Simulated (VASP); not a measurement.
Write the native input for VASP 6.6.1 that does the following.

```yaml
Task: single point
Functional: PBEsol
Potentials_or_basis: VASP PAW PBE potentials, release 64 (Pt)
Cutoff: 500 eV
k_mesh: 20 × 20 × 20
Occupations: fermi-dirac, width 0.15 eV
Spin: no spin polarisation
Dipole_correction: no
Further_INCAR_settings: ALGO = Normal; EDIFF = 1e-06; NBANDS = 11
```

The structure of Pt lies in POSCAR:

```
Pt
1.0
    0.0000000000      1.9609000046      1.9609000046
    1.9609000046      0.0000000000      1.9609000046
    1.9609000046      1.9609000046      0.0000000000
Pt
1
Direct
    0.0000000000      0.0000000000      0.0000000000
```

The input as run:

INCAR

```
PREC     = Accurate       # precision mode
ENCUT    = 500            # plane-wave cutoff, eV
EDIFF    = 1E-6           # SCF threshold, eV
ISMEAR   = -1             # smearing method
SIGMA    = 0.15           # smearing width, eV
LREAL    = False          # projectors in reciprocal space
LASPH    = True           # aspherical terms in the spheres
NELM     = 120            # most SCF steps
ALGO     = Normal         # electronic algorithm
ISIF     = 2              # what is computed and relaxed
LWAVE    = False          # write WAVECAR
LCHARG   = False          # write CHGCAR
GGA      = PS             # functional
NBANDS   = 11             # bands
GGA_COMPAT= False
```

KPOINTS

```
Automatic mesh
0
Gamma
  20 20 20
```

Potentials or basis: VASP PAW PBE potentials, release 64 (Pt).

Run with:

```console
$ cat potpaw_PBE.64/Pt/POTCAR > POTCAR
$ mpirun -np 1 vasp_std > vasp.out
```

Results of the run:

| Property | Result |
| --- | --- |
| Pressure | -0.4 GPa |
| Band gap on the k mesh | zero (bands 5 and 6 overlap by 2.24 eV) |

Caveat: the PAW data sets were made with another functional, which shifts forces and pressure a little; spin-orbit coupling is left out, which moves the levels of the heavy elements.

Wall time 25 s on 1 thread of Intel Xeon 8481C (shared host), peak memory 0.16 GiB.
